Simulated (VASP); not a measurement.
Input of a VASP 6.6.1 run:

Contents of INCAR:

```
SYSTEM = Te2Mo
PREC     = Accurate       ! precision mode
ENCUT    = 400            ! plane-wave cutoff, eV
EDIFF    = 1E-6           ! SCF threshold, eV
ISMEAR   = 0              ! smearing method
SIGMA    = 0.02           ! smearing width, eV
LREAL    = .FALSE.        ! projectors in reciprocal space
LASPH    = .TRUE.         ! aspherical terms in the spheres
NELM     = 120            ! most SCF steps
ALGO     = Normal         ! electronic algorithm
ISIF     = 2              ! what is computed and relaxed
LWAVE    = .FALSE.        ! write WAVECAR
LCHARG   = .FALSE.        ! write CHGCAR
LDIPOL   = .TRUE.       
IDIPOL   = 3            
DIPOL    = 0.5 0.5 0.500
GGA      = PE             ! functional
NBANDS   = 20             ! bands
GGA_COMPAT= .FALSE.      
NELMDL   = -8
```

KPOINTS

```
regular mesh
0
G
  6 6 1
  0 0 0
```

POSCAR

```
Te2Mo
1.0
    3.5552932050      0.0000000000      0.0000000000
   -1.7776466030      3.0789742340      0.0000000000
    0.0000000000      0.0000000000     27.2312089920
Te Mo
2 1
Direct
    0.3333333333      0.6666666667      0.4336128540
    0.3333333333      0.6666666667      0.5663871460
    0.6666666667      0.3333333333      0.5000000000
```

Potentials or basis: VASP PAW PBE potentials, release 64 (Te, Mo_sv).

The run is started by

```sh
$ cat potpaw_PBE.64/Te/POTCAR potpaw_PBE.64/Mo_sv/POTCAR > POTCAR
$ mpirun -np 1 vasp_std > vasp.out
```

**Question.** What does it give for the largest force?

**Answer.** 0.019 eV/Å.

**Question.** What does it give for the band gap on the k mesh?

**Answer.** 1.07 eV.

Forces in eV/Å, atoms in the order of the input:
```
Te   0.000  0.000 -0.019
Te   0.000  0.000  0.019
Mo   0.000  0.000  0.000
```

Caveat: spin-orbit coupling is left out, which moves the levels of the heavy elements.

The PBE single point behind this (3 atoms in its input) took 93 s of wall time on one MPI rank of Intel Xeon 8481C. The host was shared with other jobs, which can slow a run.
